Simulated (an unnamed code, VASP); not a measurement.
# GaP in VASP and in the unnamed code

The input INCAR:

```
PREC = Accurate
ENCUT = 500
EDIFF = 1E-6
ISMEAR = -1
SIGMA = 0.1
LREAL = False
LASPH = True
NELM = 120
ALGO = Normal
ISIF = 2
LWAVE = False
LCHARG = True
GGA = PE
LELF = True
LVHAR = True
NBANDS = 16
GGA_COMPAT = False
```

The input KPOINTS:

```
regular mesh
0
Gamma
  16 16 16
```

POSCAR

```
GaP
1.0
    0.0000000000      2.2002576948      2.2002576948
    2.2002576948      0.0000000000      2.2002576948
    2.2002576948      2.2002576948      0.0000000000
Ga P
1 1
Direct
    0.0000000000      0.0000000000      0.0000000000
    0.5000000000      0.5000000000      0.5000000000
```

Input for the unnamed code:

```yaml
crystal:
  lattice:
    - [0.0, 2.2002576948, 2.2002576948]
    - [2.2002576948, 0.0, 2.2002576948]
    - [2.2002576948, 2.2002576948, 0.0]
  atoms:
    - { symbol: Ga, position: [0.0, 0.0, 0.0] }
    - { symbol: P, position: [0.5, 0.5, 0.5] }
kpoints:
  mp_grid: { grid: [16, 16, 16] }
scf:
  occupations: { method: fermi_dirac, width: 0.1 }
hamiltonian:
  xc: pbe
  pseudopotentials: { kind: paw }
output:
  forces: true
  stress: true
  eigenvalues: true
```

Change from the starting cell: volume scaled by 0.62, to set the pressure.

Alike in both runs: task single point; functional PBE; k mesh 16 × 16 × 16; occupations fermi-dirac, width 0.1 eV; no spin polarisation.

|  | VASP | unnamed code |
| --- | --- | --- |
| version | VASP 6.6.1 | unnamed code |
| potentials or method | VASP PAW PBE potentials, release 64 (Ga_d, P) | PAW with the unnamed code's default frozen-core files, scalar-relativistic |
| plane-wave cutoff (eV) | 500 | 420 |
| valence electrons in the cell | 18 | 18 |

|  | VASP | unnamed code | unnamed code less VASP |
| --- | --- | --- | --- |
| pressure (GPa) | 121.3 | 121.6 | +0.25 |

Both programs put the cell under a high pressure, so it lies far from rest at this level. The functional is the same, so the differences come from potentials, cutoffs and numerics.

Noted on VASP's run: the cell as given lies far from equilibrium.

Cost of the runs:

- unnamed code: 1 s of wall time on 1 thread of an AMD EPYC 9R45 (Zen 5), started by `dft run input.yaml --threads 1 --pin off --max-ram 3584MiB --backend cpu --events-out ev --progress --plain --runs-dir out`.

Each time is that of a single run on a host shared with other jobs, which can slow it. A time includes anything else that the run computed. The unnamed code was a development build. These times show the scale of the cost.
